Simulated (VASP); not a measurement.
Wanted: the native input for a VASP 6.6.1 run.

```
Task                   : single point
Functional             : r2SCAN
Potentials or basis    : VASP PAW PBE potentials, release 64 (Yb, Fe)
Cutoff                 : 520 eV
k mesh                 : 5 × 5 × 5
Occupations            : fermi-dirac, width 0.1 eV
Spin                   : no spin polarisation
Dipole correction      : no
Further INCAR settings : ALGO = Normal; EDIFF = 1e-06; NBANDS = 48
```

Yb3Fe:

```xyz
4
Lattice="5.0077 0.0000 0.0000 0.0000 5.0077 0.0000 0.0000 0.0000 5.0077" Properties=species:S:1:pos:R:3 pbc="T T T"
Yb    0.0000    2.5038    2.5038
Yb    2.5038    0.0000    2.5038
Yb    2.5038    2.5038    0.0000
Fe    0.0000    0.0000    0.0000
```

The input as run:

POSCAR

```
Yb3Fe
1.0
    5.0076948700      0.0000000000      0.0000000000
    0.0000000000      5.0076948700      0.0000000000
    0.0000000000      0.0000000000      5.0076948700
Yb Fe
3 1
Direct
    0.0000000000      0.5000000000      0.5000000000
    0.5000000000      0.0000000000      0.5000000000
    0.5000000000      0.5000000000      0.0000000000
    0.0000000000      0.0000000000      0.0000000000
```

INCAR.step1

```
SYSTEM = Yb3Fe
PREC = Accurate
ENCUT = 520
ISMEAR = -1
SIGMA = 0.1
LREAL = .FALSE.
LASPH = .TRUE.
NELM = 100
NBANDS = 48
GGA = PE
ALGO = Normal
EDIFF = 1E-4
LWAVE = .TRUE.
LCHARG = .FALSE.
```

INCAR.step2

```
SYSTEM = Yb3Fe
PREC = Accurate
ENCUT = 520
EDIFF = 1E-6
ISMEAR = -1
SIGMA = 0.1
LREAL = .FALSE.
LASPH = .TRUE.
NELM = 100
ALGO = Normal
ISIF = 2
LWAVE = .FALSE.
LCHARG = .FALSE.
METAGGA = R2SCAN
LMIXTAU = .TRUE.
NBANDS = 48
ISTART = 1
```

KPOINTS

```
Automatic mesh
0
G
  5 5 5
  0 0 0
```

Potentials or basis: VASP PAW PBE potentials, release 64 (Yb, Fe).

Launch:

```bash
$ cat potpaw_PBE.64/Yb/POTCAR potpaw_PBE.64/Fe/POTCAR > POTCAR
$ cp INCAR.step1 INCAR
$ mpirun -np 1 vasp_std > vasp.out
$ cp INCAR.step2 INCAR
$ mpirun -np 1 vasp_std > vasp.out
```

Results of the run:

```yaml
Pressure: -6.7 GPa
```

Caveat: the cell stands under tension; the PAW data sets were made with another functional, which shifts forces and pressure a little; the run has no spin polarisation.

Run time: 13 min on 1 thread of Intel(R) Xeon(R) Platinum 8375C CPU @ 2.90GHz (Ice Lake) (shared host), peak memory 0.3 GiB.
